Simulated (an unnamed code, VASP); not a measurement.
**BePd: VASP beside the unnamed code**

File INCAR:

```
SYSTEM = BePd
  ALGO = Normal
  EDIFF = 1E-8
  ENCUT = 520
  GGA = CA
  GGA_COMPAT = .False.
  ISIF = 2
  ISMEAR = -1
  LASPH = .True.
  LCHARG = .False.
  LEFG = .True.
  LREAL = .False.
  LWAVE = .False.
  NBANDS = 13
  NELM = 120
  PREC = Accurate
  SIGMA = 0.08
```

File KPOINTS:

```
k-points
0
Gamma
  12 12 12
  0 0 0
```

Contents of POSCAR:

```
BePd
1.0
    2.8130000000     -0.0281300000     -0.0281300000
   -0.0281300000      2.8130000000     -0.0281300000
   -0.0281300000     -0.0281300000      2.8130000000
Be Pd
1 1
Direct
    0.0000000000      0.0000000000      0.0000000000
    0.5000000000      0.5000000000      0.5000000000
```

Input for the unnamed code:

```yaml
crystal:
  lattice:
    - [2.813, -0.02813, -0.02813]
    - [-0.02813, 2.813, -0.02813]
    - [-0.02813, -0.02813, 2.813]
  atoms:
    - { symbol: Be, position: [0.0, 0.0, 0.0] }
    - { symbol: Pd, position: [0.5, 0.5, 0.5] }
kpoints:
  mp_grid: { grid: [12, 12, 12] }
scf:
  occupations: { method: fermi_dirac, width: 0.08 }
hamiltonian:
  xc: lda
  pseudopotentials: { kind: paw }
output:
  forces: true
  stress: true
  eigenvalues: true
  efg: { contact_densities: true }
```

Change from the starting cell: equal xy, yz and zx shear strains of -2 %.

Alike in both runs: task electric field gradients; functional LDA; k mesh 12 × 12 × 12; occupations fermi-dirac, width 0.08 eV; no spin polarisation.

|  | VASP | unnamed code |
| --- | --- | --- |
| version | VASP 6.6.1 | unnamed code |
| potentials or method | VASP PAW LDA potentials, release 64 (Be, Pd) | PAW with the unnamed code's default frozen-core files, scalar-relativistic |
| plane-wave cutoff (eV) | 520 | 420 |
| valence electrons in the cell | 12 | 20 |

|  | VASP | unnamed code | unnamed code less VASP |
| --- | --- | --- | --- |
| pressure (GPa) | -7.2 | -7.8 | -0.58 |
| traceless stress, the component that is largest in VASP (GPa) | 1.52 | 1.50 | -0.018 |
| size of Vzz on the site where it differs most (V/Å²) | 3.2 | 9.1 | +5.97 |

LDA's correlation is that of Perdew and Zunger in VASP and of Perdew and Wang (1992) in the unnamed code. VASP's potentials hold 12 valence electrons a cell and the unnamed code's 20, so a difference there can come from the potentials and not from the codes.

Time and hardware:

- unnamed code: 4 s of wall time on 1 thread of an Arm Neoverse V1, started by `dft run input.yaml --threads 1 --pin off --max-ram 3072MiB --backend cpu --events-out ev --progress --plain --runs-dir out`.

Each time is that of a single run on a host shared with other jobs, which can slow it. A time includes anything else that the run computed. The unnamed code was a development build.
